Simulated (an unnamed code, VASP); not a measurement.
## Two plane-wave programs on HW3N4

```xyz
8
Lattice="4.1570 0.0000 0.0000 0.0000 4.1570 0.0000 0.0000 0.0000 4.1570" Properties=species:S:1:pos:R:3 pbc="T T T"
W     2.0785    2.0785    0.0000
W     0.0000    2.0785    2.0785
W     2.0785    0.0000    2.0785
N     2.0785    2.0785    2.0785
N     2.0785    0.0000    0.0000
N     0.0000    2.0785    0.0000
N     0.0000    0.0000    2.0785
H    -4.5034    3.8106    3.8106
```

Alike in both runs: task single point; functional LDA; k mesh 8 × 8 × 8; occupations gaussian, width 0.15 eV; no spin polarisation.

|  | VASP | unnamed code |
| --- | --- | --- |
| version | VASP 6.6.1 | unnamed code |
| potentials or method | VASP PAW LDA potentials, release 64 (W_sv, N, H), cutoff 520 eV | scalar-relativistic, plane waves, PAW |
| valence electrons in the cell | 63 | 63 |

VASP gave:

- gap on the k mesh at the Fermi level (eV): none
- pressure (GPa): 8.9
- traceless stress, the component that is largest in VASP (GPa): -0.13
- rms of the force components (eV/Å): 0.409

Question: What did the unnamed code give for the same quantities?

Answer: gap on the k mesh at the Fermi level (eV): none; pressure (GPa): 6.0; traceless stress, the component that is largest in VASP (GPa): -0.13; rms of the force components (eV/Å): 0.409.

LDA's correlation is that of Perdew and Zunger in VASP and of Perdew and Wang (1992) in the unnamed code. Atom by atom the forces differ by 0.003 eV/Å (rms over components). A gap of «none» marks a metal or a gap that the smearing closes.

Spin-orbit coupling is off throughout.

Run times:

|  | VASP | unnamed code |
| --- | --- | --- |
| wall time | not given | 7 s |
| run on | 1 core | 4 threads |
| processor | Intel Xeon 6975P-C (Granite Rapids) | Arm Neoverse V2 |
| launch command | `mpirun -np 1 vasp_std > vasp.out` | `dft run input.yaml --threads 4 --pin off --max-ram 8192MiB --backend cpu --events-out ev --progress --plain --runs-dir out` |

Each time is that of a single run on a host shared with other jobs, which can slow it. A run may also have computed things that aren't shown. The unnamed code was a development build.
